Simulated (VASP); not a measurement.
Write the native input for VASP 6.6.1 that does the following.

- Task: single point
- Functional: PBE
- Potentials or basis: VASP PAW PBE potentials, release 64 (Sc_sv, B, C)
- Cutoff: 520 eV
- k mesh: 4 × 4 × 4
- Occupations: gaussian, width 0.1 eV
- Spin: collinear spin
- Starting moments: [0.0, 0.0, 0.0, 1.0, 1.0, 1.0, 1.0, 1.0, 1.0] μB
- Dipole correction: no
- Further INCAR settings: ALGO = Normal; EDIFF = 1e-06; NBANDS = 38

The structure of Sc2BC6 lies in POSCAR:

```
Sc2BC6
1.0
    0.0000000000      3.3128497752      3.3128497752
    3.3128497752      0.0000000000      3.3128497752
    3.3128497752      3.3128497752      0.0000000000
Sc B C
2 1 6
Direct
    0.2500000000      0.2500000000      0.2500000000
    0.7500000000      0.7500000000      0.7500000000
    0.0000000000      0.0000000000      0.0000000000
    0.6972541366      0.3027458634      0.3027458634
    0.3027458634      0.6972541366      0.6972541366
    0.3027458634      0.6972541366      0.3027458634
    0.6972541366      0.3027458634      0.6972541366
    0.3027458634      0.3027458634      0.6972541366
    0.6972541366      0.6972541366      0.3027458634
```

The cell was generated, and may not be a known phase.

One way to write it, as run:

INCAR

```
SYSTEM = Sc2BC6
PREC     = Accurate       ! precision mode
ENCUT    = 520            ! plane-wave cutoff, eV
EDIFF    = 1E-6           ! SCF threshold, eV
ISMEAR   = 0              ! smearing method
SIGMA    = 0.1            ! smearing width, eV
LREAL    = .FALSE.        ! projectors in reciprocal space
LASPH    = .TRUE.         ! aspherical terms in the spheres
NELM     = 150            ! most SCF steps
ALGO     = Normal         ! electronic algorithm
ISIF     = 2              ! what is computed and relaxed
LWAVE    = .FALSE.        ! write WAVECAR
LCHARG   = .FALSE.        ! write CHGCAR
ISPIN    = 2              ! spin polarisation
MAGMOM   = 0 0 0 1 1 1 1 1 1 ! initial moments
LORBIT   = 11             ! projections on sites
LMAXMIX  = 4              ! l up to which the mixer works
GGA      = PE             ! functional
NBANDS   = 38             ! bands
```

KPOINTS

```
Automatic mesh
0
G
  4 4 4
  0 0 0
```

Potentials or basis: VASP PAW PBE potentials, release 64 (Sc_sv, B, C).

Launch:

```sh
$ cat potpaw_PBE.64/Sc_sv/POTCAR potpaw_PBE.64/B/POTCAR potpaw_PBE.64/C/POTCAR > POTCAR
$ mpirun -np 1 vasp_std > vasp.out
```

It gave:

- Pressure: 0.8 GPa
- Largest force: 0.005 eV/Å
- Net moment: 0.00 μB per cell
- Valence electrons inside the program's atomic spheres: Sc 9.76; B 1.44; C 2.30

Caveat: the k points lie up to 0.41 Å⁻¹ apart.

Wall time 28 s on 1 thread of Intel(R) Xeon(R) 6975P-C (Granite Rapids) (shared host), peak memory 0.24 GiB.
